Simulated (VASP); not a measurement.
# Sn (Fd-3m) in VASP: notebook

Sn is run at these levels: r2SCAN; tasks: single point.

All numbers are computed with VASP 6.6.1; they aren't measurements. Logs are shortened: lines on timing, memory, paths and dates and some standing lists are left out, and cuts for length are marked.

## Step 1: The cell of the first run

Symmetry: Fd-3m, No. 227, cubic system. The conventional cell has a = 6.388 Å, b = 6.388 Å, c = 6.388 Å, α = 90.00°, β = 90.00°, γ = 90.00°. Within 3.6 Å of Sn (site symmetry -43m) lie 4 Sn at 2.77 Å.

This isn't the form of Sn at room conditions, which is tetragonal (white tin).

## Step 2: Single point, r2SCAN (32.59 Å³/atom)

Contents of POSCAR:

```
Sn
1.0
    0.0000000000      3.1940341835      3.1940341835
    3.1940341835      0.0000000000      3.1940341835
    3.1940341835      3.1940341835      0.0000000000
Sn
2
Direct
    0.5000000000      0.5000000000      0.5000000000
    0.7500000000      0.7500000000      0.7500000000
```

Contents of INCAR.step1:

```
SYSTEM = Sn
PREC     = Accurate       ! precision mode
ENCUT    = 520            ! plane-wave cutoff, eV
ISMEAR   = -1             ! smearing method
SIGMA    = 0.1            ! smearing width, eV
LREAL    = .False.        ! projectors in reciprocal space
LASPH    = .True.         ! aspherical terms in the spheres
NELM     = 80             ! most SCF steps
NBANDS   = 21             ! bands
GGA      = PE             ! functional
ALGO     = Normal         ! electronic algorithm
EDIFF    = 1E-4           ! SCF threshold, eV
LWAVE    = .True.         ! write WAVECAR
LCHARG   = .False.        ! write CHGCAR
```

Contents of INCAR.step2:

```
SYSTEM = Sn
PREC     = Accurate       ! precision mode
ENCUT    = 520            ! plane-wave cutoff, eV
EDIFF    = 1E-7           ! SCF threshold, eV
ISMEAR   = -1             ! smearing method
SIGMA    = 0.1            ! smearing width, eV
LREAL    = .False.        ! projectors in reciprocal space
LASPH    = .True.         ! aspherical terms in the spheres
NELM     = 80             ! most SCF steps
ALGO     = Normal         ! electronic algorithm
ISIF     = 2              ! what is computed and relaxed
LWAVE    = .False.        ! write WAVECAR
LCHARG   = .False.        ! write CHGCAR
METAGGA  = R2SCAN         ! meta-GGA
LMIXTAU  = .True.       
NBANDS   = 21             ! bands
ISTART   = 1
```

Contents of KPOINTS:

```
Automatic mesh
0
Gamma
  14 14 14
  0 0 0
```

Potentials or basis: VASP PAW PBE potentials, release 64 (Sn_d).

The run is started by

```bash
$ cat potpaw_PBE.64/Sn_d/POTCAR > POTCAR
$ cp INCAR.step1 INCAR
$ mpirun -np 1 vasp_std > vasp.out
$ cp INCAR.step2 INCAR
$ mpirun -np 1 vasp_std > vasp.out
```

OUTCAR:

```text
SYSTEM = Sn
   PREC = Accurate
   ENCUT = 520
   EDIFF = 1E-7
   ISMEAR = -1
   LREAL = .False.
   LASPH = .True.
   NELM = 80
   ISIF = 2
   METAGGA = R2SCAN
   ISTART = 1

 ion  position               nearest neighbor table
   1  0.500  0.500  0.500-   2 2.77   2 2.77   2 2.77   2 2.77
   2  0.750  0.750  0.750-   1 2.77   1 2.77   1 2.77   1 2.77

  LATTYP: Found a face centered cubic cell.
 ALAT       =     6.3880683670

  Lattice vectors:

 A1 = (   0.0000000000,   3.1940341835,   3.1940341835)
 A2 = (   3.1940341835,   0.0000000000,   3.1940341835)
 A3 = (   3.1940341835,   3.1940341835,   0.0000000000)

Analysis of symmetry for initial positions (statically):
=====================================================================
 Subroutine PRICEL returns:
 Original cell was already a primitive cell.

 Routine SETGRP: Setting up the symmetry group for a
 face centered cubic supercell.

 Subroutine GETGRP returns: Found 48 space group operations
 (whereof 24 operations were pure point group operations)
 out of a pool of 48 trial point group operations.

The static configuration has the point symmetry T_d .
 The point group associated with its full space group is O_h .

Analysis of symmetry for dynamics (positions and initial velocities):
=====================================================================
 Subroutine PRICEL returns:
 Original cell was already a primitive cell.

 Routine SETGRP: Setting up the symmetry group for a
 face centered cubic supercell.

 Subroutine GETGRP returns: Found 48 space group operations
 (whereof 24 operations were pure point group operations)
 out of a pool of 48 trial point group operations.

The dynamic configuration has the point symmetry T_d .
 The point group associated with its full space group is O_h .

 Subroutine INISYM returns: Found 48 space group operations
 (whereof 24 operations are pure point group operations),
 and found     1 'primitive' translations

----------------------------------------------------------------------------------------

                                     Primitive cell

  volume of cell :      65.1701

  direct lattice vectors                    reciprocal lattice vectors
     0.000000000  3.194034183  3.194034183    -0.156541844  0.156541844  0.156541844
     3.194034183  0.000000000  3.194034183     0.156541844 -0.156541844  0.156541844
     3.194034183  3.194034183  0.000000000     0.156541844  0.156541844 -0.156541844

  length of vectors
     4.517046461  4.517046461  4.517046461     0.271138427  0.271138427  0.271138427

  position of ions in fractional coordinates (direct lattice)
     0.500000000  0.500000000  0.500000000
     0.750000000  0.750000000  0.750000000

  ion indices of the primitive-cell ions
   primitive index   ion index
                 1           1
                 2           2

----------------------------------------------------------------------------------------

 KPOINTS: Automatic mesh

Automatic generation of k-mesh.
 Grid dimensions read from file:
 generate k-points for:   14   14   14

 Generating k-lattice:

  Cartesian coordinates                     Fractional coordinates (reciprocal lattice)
    -0.011181560  0.011181560  0.011181560     0.071428571  0.000000000  0.000000000
     0.011181560 -0.011181560  0.011181560     0.000000000  0.071428571  0.000000000
     0.011181560  0.011181560 -0.011181560     0.000000000  0.000000000  0.071428571

  Length of vectors
     0.019367030  0.019367030  0.019367030

  Shift w.r.t. Gamma in fractional coordinates (k-lattice)
     0.000000000  0.000000000  0.000000000

 Subroutine IBZKPT returns following result:
 ===========================================

 Found    104 irreducible k-points:

 Following reciprocal coordinates:
            Coordinates               Weight
  0.000000  0.000000  0.000000      1.000000
  0.071429  0.000000  0.000000      8.000000
  0.142857  0.000000  0.000000      8.000000
  0.214286  0.000000  0.000000      8.000000
  0.285714  0.000000  0.000000      8.000000
  0.357143  0.000000  0.000000      8.000000
[... 16 lines left out ...]
  0.214286  0.142857  0.000000     24.000000
  0.285714  0.142857  0.000000     24.000000
 [... further k-points ...]
   k-points           NKPTS =    104   k-points in BZ     NKDIM =    104   number of bands    NBANDS=     21
   number of dos      NEDOS =    301   number of ions     NIONS =      2
   total plane-waves  NPLWV =  46656
   dimension x,y,z NGX =    36 NGY =   36 NGZ =   36
   dimension x,y,z NGXF=    72 NGYF=   72 NGZF=   72
   ions per type =               2
   NGX,Y,Z   is equivalent  to a cutoff of  13.25, 13.25, 13.25 a.u.
   NGXF,Y,Z  is equivalent  to a cutoff of  26.50, 26.50, 26.50 a.u.
 SYSTEM =  Sn
   PREC   = accura    normal or accurate (medium, high low for compatibility)
   ISTART =      1    job   : 0-new  1-cont  2-samecut
   ICHARG =      0    charge: 1-file 2-atom 10-const
   ISPIN  =      1    spin polarized calculation?
   LNONCOLLINEAR =      F non collinear calculations
   LSORBIT =      F    spin-orbit coupling
   LASPH  =      T    aspherical Exc in radial PAW
   ENCUT  =  520.0 eV  38.22 Ry    6.18 a.u.   8.40  8.40  8.40*2*pi/ulx,y,z
   NELM   =     80;   NELMIN=  2; NELMDL=  0     # of ELM steps
   EDIFF  = 0.1E-06   stopping-criterion for ELM
   LREAL  =      F    real-space projection
   EDIFFG = 0.1E-05   stopping-criterion for IOM
   NSW    =      0    number of steps for IOM
   IBRION =     -1    ionic relax: 0-MD 1-quasi-New 2-CG
   NFREE  =      0    steps in history (QN), initial steepest desc. (CG)
   ISIF   =      2    stress and relaxation
   ISYM   =      2    0-nonsym 1-usesym 2-fastsym
   POTIM  = 0.5000    time-step for ionic-motion
   TEBEG  =    0.0;   TEEND  =   0.0 temperature during run
   PSTRESS=    0.0 pullay stress
   NELECT =      28.0000    total number of electrons
   NUPDOWN=      -1.0000    fix difference up-down
   EMIN   =  10.00;   EMAX   =-10.00  energy-range for DOS
   EFERMI =   0.00;   METHOD = LEGACY
   ISMEAR =    -1;   SIGMA  =   0.10  broadening in eV -4-tet -1-fermi 0-gaus
   EFERMI_NEDOS =   21; number of points for ismear=-14 and -15
   IALGO  =     38    algorithm
   IMIX   =      4    mixing-type and parameters
     AMIX     =   0.40;   BMIX     =  1.00
     AMIX_MAG =   1.60;   BMIX_MAG =  1.00
  volume/ion in A,a.u.               =      32.59       219.89
  Fermi-wavevector in a.u.,A,eV,Ry     =   1.235316  2.334408 20.762556  1.526005
  Thomas-Fermi vector in A             =   2.369970
   LORBIT       =      0    0 simple, 1 ext, 2 COOP (PROOUT), +10 PAW based schemes
   METAGGA = R2SCAN    functional components
   LHFCALC =     F    Hartree Fock is set to
   AEXX    =    0.0000 exact exchange contribution
   IVDW    =     0    specifies the selected vdW correction
   LEPSILON=     F    determine dielectric tensor
   LRPA    =     F    only Hartree local field effects (RPA)
 non-spin polarized calculation
  energy-cutoff  :      520.00
  volume of cell :       65.17
 maximum number of plane-waves:      1807
 NGX is ok and might be reduce to    36

 number of electron      28.0000007 magnetization

 Free energy of the ion-electron system (eV)
  ---------------------------------------------------
  ext. energy  EPLUGINS =         0.00000000
  ---------------------------------------------------
  free energy    TOTEN  =       -49.42512729 eV

  energy without entropy =      -49.42334774  energy(sigma->0) =      -49.42423751

 E-fermi :   6.2187     XC(G=0):  -9.8201

 val. band max:        6.1068433099   @ k =   0.0000   0.0000   0.0000
 cond. band min:       6.3519332793   @ k =   0.5000   0.0000   0.0000
 fundamental gap:      0.2450899694
 Fermi energy:         6.2187342520

 k-point     1 :       0.0000    0.0000    0.0000
  band No.  band energies     occupation
      1     -16.4100      2.00000
      2     -16.4100      2.00000
      3     -16.4100      2.00000
      4     -16.3362      2.00000
      5     -16.3362      2.00000
      6     -15.9695      2.00000
[... 13 lines left out ...]
     20      14.4708      0.00000
     21      14.4708      0.00000

 k-point     2 :       0.0714    0.0000    0.0000
  band No.  band energies     occupation
      1     -16.4152      2.00000
      2     -16.4152      2.00000
      3     -16.4085      2.00000
      4     -16.3291      2.00000
      5     -16.3291      2.00000
      6     -15.9780      2.00000
[... 13 lines left out ...]
     20      13.9357      0.00000
     21      13.9357      0.00000

 k-point     3 :       0.1429    0.0000    0.0000
  band No.  band energies     occupation
      1     -16.4259      2.00000
      2     -16.4259      2.00000
      3     -16.4045      2.00000
      4     -16.3131      2.00000
      5     -16.3131      2.00000
      6     -15.9928      2.00000
[... 13 lines left out ...]
     20      13.4541      0.00000
     21      13.4541      0.00000

 k-point     4 :       0.2143    0.0000    0.0000
  band No.  band energies     occupation
      1     -16.4364      2.00000
      2     -16.4364      2.00000
      3     -16.3986      2.00000
      4     -16.2955      2.00000
      5     -16.2955      2.00000
      6     -16.0068      2.00000
[... 13 lines left out ...]
     20      13.2795      0.00000
     21      13.2795      0.00000

 k-point     5 :       0.2857    0.0000    0.0000
  band No.  band energies     occupation
      1     -16.4445      2.00000
      2     -16.4445      2.00000
      3     -16.3918      2.00000
      4     -16.2805      2.00000
      5     -16.2805      2.00000
      6     -16.0175      2.00000
[... 13 lines left out ...]
     20      13.4937      0.00000
     21      13.4937      0.00000

 k-point     6 :       0.3571    0.0000    0.0000
  band No.  band energies     occupation
      1     -16.4497      2.00000
      2     -16.4497      2.00000
      3     -16.3856      2.00000
      4     -16.2702      2.00000
      5     -16.2701      2.00000
      6     -16.0241      2.00000
[... 13 lines left out ...]
     20      14.0789      0.00000
     21      14.0789      0.00000

 k-point     7 :       0.4286    0.0000    0.0000
  band No.  band energies     occupation
      1     -16.4524      2.00000
      2     -16.4524      2.00000
      3     -16.3812      2.00000
      4     -16.2645      2.00000
      5     -16.2645      2.00000
      6     -16.0271      2.00000
[... 13 lines left out ...]
     20      14.9001      0.00000
     21      14.9001      0.00000
[... 291 lines left out ...]
      1     -16.4361      2.00000
      2     -16.4275      2.00000
      3     -16.4022      2.00000
      4     -16.3090      2.00000
      5     -16.2960      2.00000
      6     -16.0140      2.00000
[... 13 lines left out ...]
     20      12.9235      0.00000
     21      13.5291      0.00000

 k-point    21 :      -0.0714    0.0714    0.0000
  band No.  band energies     occupation
      1     -16.4247      2.00000
      2     -16.4172      2.00000
      3     -16.4083      2.00000
      4     -16.3229      2.00000
      5     -16.3151      2.00000
      6     -15.9963      2.00000
[... 13 lines left out ...]
     20      13.3152      0.00000
     21      13.7087      0.00000

 k-point    22 :       0.1429    0.1429    0.0000
  band No.  band energies     occupation
      1     -16.4231      2.00000
      2     -16.4231      2.00000
      3     -16.4211      2.00000
      4     -16.3162      2.00000
      5     -16.2879      2.00000
      6     -16.0413      2.00000
[... 13 lines left out ...]
     20      12.8386      0.00000
     21      14.7140      0.00000

 k-point    23 :       0.2143    0.1429    0.0000
  band No.  band energies     occupation
      1     -16.4375      2.00000
      2     -16.4307      2.00000
      3     -16.4122      2.00000
      4     -16.3031      2.00000
      5     -16.2673      2.00000
      6     -16.0644      2.00000
[... 13 lines left out ...]
     20      13.4885      0.00000
     21      14.5454      0.00000

 k-point    24 :       0.2857    0.1429    0.0000
  band No.  band energies     occupation
      1     -16.4520      2.00000
      2     -16.4394      2.00000
      3     -16.3983      2.00000
      4     -16.2871      2.00000
      5     -16.2485      2.00000
      6     -16.0820      2.00000
[... 13 lines left out ...]
     20      13.9703      0.00000
     21      14.5329      0.00000

 [... further k-points ...]
[... 5 lines left out ...]
  --------------------------------------------------------------------------------------
  -------------------------------------------------------------------------------------
  Total        1.7615639      1.7615639      1.7615639     -0.0000000      0.0000000     -0.0000000
  in kB       43.3072211     43.3072211     43.3072211     -0.0000000      0.0000000     -0.0000000
  external PRESSURE =      43.3072211 kB  Pullay stress =       0.0000000 kB

 VOLUME and BASIS-vectors are now :
 -----------------------------------------------------------------------------
  energy-cutoff  :      520.00
  volume of cell :       65.17
      direct lattice vectors                 reciprocal lattice vectors
     0.000000000  3.194034183  3.194034183    -0.156541844  0.156541844  0.156541844
     3.194034183  0.000000000  3.194034183     0.156541844 -0.156541844  0.156541844
     3.194034183  3.194034183  0.000000000     0.156541844  0.156541844 -0.156541844

 POSITION                                       TOTAL-FORCE (eV/Angst)
 -----------------------------------------------------------------------------------
      3.19403      3.19403      3.19403         0.000000      0.000000      0.000000
      4.79105      4.79105      4.79105        -0.000000     -0.000000     -0.000000
 -----------------------------------------------------------------------------------
    total drift:                                0.000000      0.000000      0.000000

  FREE ENERGIE OF THE ION-ELECTRON SYSTEM (eV)
  ---------------------------------------------------
  free  energy   TOTEN  =       -49.4251272878 eV

  energy  without entropy=      -49.4233477353  energy(sigma->0) =      -49.42423751
```

Run time: 6.4 min. Hardware: 1 thread of Intel Xeon Platinum 8488C (Sapphire Rapids), shared host; peak memory 0.28 GiB.

What came out:

* Free energy: -49.4251 eV
* Pressure: 4.3 GPa
* Band gap on the k mesh: zero (filled and empty bands touch)

Caveat: the cell stands under pressure; the PAW data sets were made with another functional, which shifts forces and pressure a little; spin-orbit coupling is left out, which moves the levels of the heavy elements.

[end of part 1 of 2]

The gap in the log of VASP goes by the Fermi energy; the results here count the filled bands.